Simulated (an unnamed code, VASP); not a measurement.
## One calculation of Si8N, two programs

```
CELL_PARAMETERS angstrom
4.72183 2.72615 1.88746
-4.72183 2.72615 1.88746
0.00000 -5.45229 1.88746
ATOMIC_POSITIONS crystal
Si 0.01980 0.71790 0.52168
Si 0.98020 0.28210 0.47832
Si 0.71400 0.71400 0.71400
Si 0.28210 0.47832 0.98020
Si 0.47832 0.98020 0.28210
Si 0.71790 0.52168 0.01980
Si 0.28600 0.28600 0.28600
Si 0.52168 0.01980 0.71790
N 0.13457 0.85501 0.76980
```

Alike in both runs: task single point; functional PBE; k mesh 6 × 6 × 6; occupations gaussian, width 0.15 eV; no spin polarisation.

|  | VASP | unnamed code |
| --- | --- | --- |
| version | VASP 6.6.1 | unnamed code |
| potentials or method | VASP PAW PBE potentials, release 64 (Si, N) | scalar-relativistic, plane waves, PAW |
| plane-wave cutoff (eV) | 520 | 420 |
| valence electrons in the cell | 37 | 37 |

The unnamed code gave:

* gap on the k mesh at the Fermi level (eV): none
* rms of the force components (eV/Å): 18.389

Task: What did VASP give for the same quantities?

Result: gap on the k mesh at the Fermi level (eV): none; rms of the force components (eV/Å): 18.026.

Atom by atom the forces differ by 0.363 eV/Å (rms over components). A gap of «none» marks a metal or a gap that the smearing closes. The functional is the same, so the differences come from potentials, cutoffs and numerics.

Cost of the runs:

|  | VASP | unnamed code |
| --- | --- | --- |
| wall time | not given | 16 s |
| run on | 1 core | 4 threads |
| processor | virtual AMD Turin | Arm Neoverse V1 |
| launch command | `mpirun -np 1 vasp_std > vasp.out` | `dft run input.yaml --threads 4 --pin off --max-ram 8192MiB --backend cpu --events-out ev --progress --plain --runs-dir out` |

Each time is that of a single run on a host shared with other jobs, which can slow it. A time includes anything else that the run computed. The unnamed code was a development build.
